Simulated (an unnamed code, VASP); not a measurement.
## Na: VASP beside the unnamed code

Contents of INCAR:

```
PREC     = Accurate       # precision mode
ENCUT    = 520            # plane-wave cutoff, eV
EDIFF    = 1E-6           # SCF threshold, eV
ISMEAR   = 0              # smearing method
SIGMA    = 0.2            # smearing width, eV
LREAL    = F              # projectors in reciprocal space
LASPH    = T              # aspherical terms in the spheres
NELM     = 60             # most SCF steps
ALGO     = Fast           # electronic algorithm
ISIF     = 2              # what is computed and relaxed
LWAVE    = F              # write WAVECAR
LCHARG   = F              # write CHGCAR
GGA      = PE             # functional
NBANDS   = 38             # bands
```

File KPOINTS:

```
regular mesh
0
Gamma
  6 6 1
```

POSCAR

```
Na
1.0
    3.7539718592      0.0000000000      0.0000000000
   -1.8769859296      3.2510349951      0.0000000000
    0.0000000000      0.0000000000     24.2919429360
Na
8
Direct
    0.3333333333      0.6666666667      0.7500000000
    0.6666666667      0.3333333333      0.8749890422
    0.0000000000      0.0000000000      0.0000000000
    0.3333333333      0.6666666667      0.1250109578
    0.6666666667      0.3333333333      0.2500000000
    0.3333333333      0.6666666667      0.3749890422
    0.0000000000      0.0000000000      0.5000000000
    0.6666666667      0.3333333333      0.6250109578
```

Input for the unnamed code:

```yaml
crystal:
  lattice:
    - [3.7539718592, 0.0, 0.0]
    - [-1.8769859296, 3.2510349951, 0.0]
    - [0.0, 0.0, 24.291942936]
  atoms:
    - { symbol: Na, position: [0.3333333333, 0.6666666667, 0.75] }
    - { symbol: Na, position: [0.6666666667, 0.3333333333, 0.8749890422] }
    - { symbol: Na, position: [0.0, 0.0, 0.0] }
    - { symbol: Na, position: [0.3333333333, 0.6666666667, 0.1250109578] }
    - { symbol: Na, position: [0.6666666667, 0.3333333333, 0.25] }
    - { symbol: Na, position: [0.3333333333, 0.6666666667, 0.3749890422] }
    - { symbol: Na, position: [0.0, 0.0, 0.5] }
    - { symbol: Na, position: [0.6666666667, 0.3333333333, 0.6250109578] }
basis:
  ecutwfc: 420
kpoints:
  mp_grid: { grid: [6, 6, 1] }
hamiltonian:
  xc: pbe
scf:
  occupations: { method: gaussian, width: 0.2 }
  lower_state_search: "off"
output:
  forces: true
  stress: true
  eigenvalues: true
```

Alike in both runs: task single point; functional PBE; k mesh 6 × 6 × 1; occupations gaussian, width 0.2 eV; no spin polarisation.

|  | VASP | unnamed code |
| --- | --- | --- |
| version | VASP 6.6.1 | unnamed code |
| potentials or method | VASP PAW PBE potentials, release 64 (Na_pv) | scalar-relativistic, plane waves, PAW |
| plane-wave cutoff (eV) | 520 | 420 |
| valence electrons in the cell | 56 | 72 |

```csv
,VASP,unnamed code,unnamed code less VASP
gap on the k mesh at the Fermi level (eV),none,none,-
pressure (GPa),0.0,0.0,0.00
"traceless stress, the component that is largest in VASP (GPa)",-0.32,-0.32,-0.001
```

A gap of «none» marks a metal or a gap that the smearing closes. With one functional, cell and mesh, what is left measures potentials, basis and numerics. VASP's potentials hold 56 valence electrons a cell and the unnamed code's 72, so a difference there can come from the potentials and not from the codes.

Cost of the runs:

- unnamed code: 4.4 s of wall time on 1 thread of an Arm Neoverse V2, started by `dft run input.yaml --threads 1 --pin off --max-ram 2560MiB --backend cpu --events-out ev --progress --plain --runs-dir out`.

Each run was timed once on a host shared with other jobs, which can slow it. A time includes anything else that the run computed. The unnamed code was a development build. These times show the scale of the cost.
